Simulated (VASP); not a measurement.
Set up this calculation in VASP 6.6.1, as the native input.

```
Task                   : single point
Functional             : PBE
Dispersion             : D3(BJ)
Potentials or basis    : VASP PAW PBE potentials, release 64 (Au)
Cutoff                 : 400 eV
k mesh                 : 15 × 15 × 1
Occupations            : methfessel-paxton, width 0.1 eV
Spin                   : no spin polarisation
Dipole correction      : yes
Further INCAR settings : ALGO = Normal; EDIFF = 1e-06; NBANDS = 24; NELMDL = -8
```

The structure of Au lies in POSCAR:

```
Au
1.0
    2.8939869520      0.0000000000      0.0000000000
   -1.4469934760      2.5062662187      0.0000000000
    0.0000000000      0.0000000000     28.6380180325
Au
3
Direct
    0.0000000000      0.0000000000      0.2444303231
    0.6666666667      0.3333333333      0.3285991481
    0.3333333333      0.6666666667      0.4121626467
```

The input as run:

INCAR

```
SYSTEM = Au
ALGO     = Normal         ! electronic algorithm
DIPOL    = 0.5 0.5 0.328
EDIFF    = 1E-6           ! SCF threshold, eV
ENCUT    = 400            ! plane-wave cutoff, eV
GGA      = PE             ! functional
GGA_COMPAT= .FALSE.      
IDIPOL   = 3            
ISIF     = 2              ! what is computed and relaxed
ISMEAR   = 1              ! smearing method
IVDW     = 12             ! dispersion correction
LASPH    = .TRUE.         ! aspherical terms in the spheres
LCHARG   = .FALSE.        ! write CHGCAR
LDIPOL   = .TRUE.       
LREAL    = .FALSE.        ! projectors in reciprocal space
LWAVE    = .FALSE.        ! write WAVECAR
NBANDS   = 24             ! bands
NELM     = 120            ! most SCF steps
NELMDL   = -8           
PREC     = Accurate       ! precision mode
SIGMA    = 0.1            ! smearing width, eV
```

KPOINTS

```
k-points
0
G
  15 15 1
  0 0 0
```

Potentials or basis: VASP PAW PBE potentials, release 64 (Au).

Run with:

```bash
$ cat potpaw_PBE.64/Au/POTCAR > POTCAR
$ mpirun -np 1 vasp_std > vasp.out
```

It gave:

```json
{
  "Largest force": "0.062 eV/Å",
  "Band gap on the k mesh": "zero (an odd number of electrons rules out a gap without spin polarisation)",
  "Dispersion energy per atom": "-0.446 eV"
}
```

Caveat: spin-orbit coupling is left out, which moves the levels of the heavy elements.

It took 2.2 min on 1 thread of Intel Xeon 8481C (shared host), peak memory 0.28 GiB.
